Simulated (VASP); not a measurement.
A run of VASP 6.6.1 is set up as follows.

The input POSCAR:

```
AgRh
1.0
    2.7775880000      0.0000000000      0.0000000000
   -1.3887940000      2.4054617692      0.0000000000
    0.0000000000      0.0000000000     19.2129030000
Ag Rh
2 2
Direct
    0.0000000000      0.0000000000      0.4374300438
    0.0000000000      0.0000000000      0.6877098687
    0.6666670000      0.3333330000      0.3122901313
    0.6666670000      0.3333330000      0.5625699562
```

Contents of INCAR.step1:

```
  ALGO = Normal
  DIPOL = 0.5 0.5 0.500
  EDIFF = 1E-5
  EFIELD = -0.1
  ENCUT = 440
  GGA = PE
  GGA_COMPAT = F
  IDIPOL = 3
  ISMEAR = -1
  LASPH = T
  LCHARG = F
  LDIPOL = T
  LREAL = F
  LWAVE = T
  NBANDS = 34
  NELM = 120
  NELMDL = -8
  PREC = Accurate
  SIGMA = 0.05
```

INCAR.step2

```
  ALGO = Normal
  DIPOL = 0.5 0.5 0.500
  EDIFF = 1E-6
  EFIELD = -0.1
  ENCUT = 440
  GGA_COMPAT = F
  IDIPOL = 3
  ISIF = 2
  ISMEAR = -1
  ISTART = 1
  LASPH = T
  LCHARG = F
  LDIPOL = T
  LMIXTAU = T
  LREAL = F
  LWAVE = F
  METAGGA = R2SCAN
  NBANDS = 34
  NELM = 120
  PREC = Accurate
  SIGMA = 0.05
```

The input KPOINTS:

```
k-points
0
Gamma
  7 7 1
```

Potentials or basis: VASP PAW PBE potentials, release 64 (Ag, Rh_pv).

Run with:

```console
$ cat potpaw_PBE.64/Ag/POTCAR potpaw_PBE.64/Rh_pv/POTCAR > POTCAR
$ cp INCAR.step1 INCAR
$ mpirun -np 1 vasp_std > vasp.out
$ cp INCAR.step2 INCAR
$ mpirun -np 1 vasp_std > vasp.out
```

**Question.** Estimate the largest force.

**Answer.** 0.380 eV/Å.

**Question.** What does it give for the band gap on the k mesh?

**Answer.** Zero (bands 26 and 27 overlap by 1.44 eV).

Forces on the atoms (eV/Å):
```
Ag   0.000  0.000 -0.133
Ag   0.000  0.000 -0.340
Rh   0.000  0.000  0.380
Rh   0.000  0.000  0.093
```

Caveat: the k points lie up to 0.37 Å⁻¹ apart, too coarse for converged energies and pressures of a metal; the PAW data sets were made with another functional, which shifts forces and pressure a little.

Cost: the r2SCAN single point behind this (4 atoms in its input) took 6.7 min (wall time) on one MPI rank of Intel Xeon 8481C. The host was shared, so the time is rough.
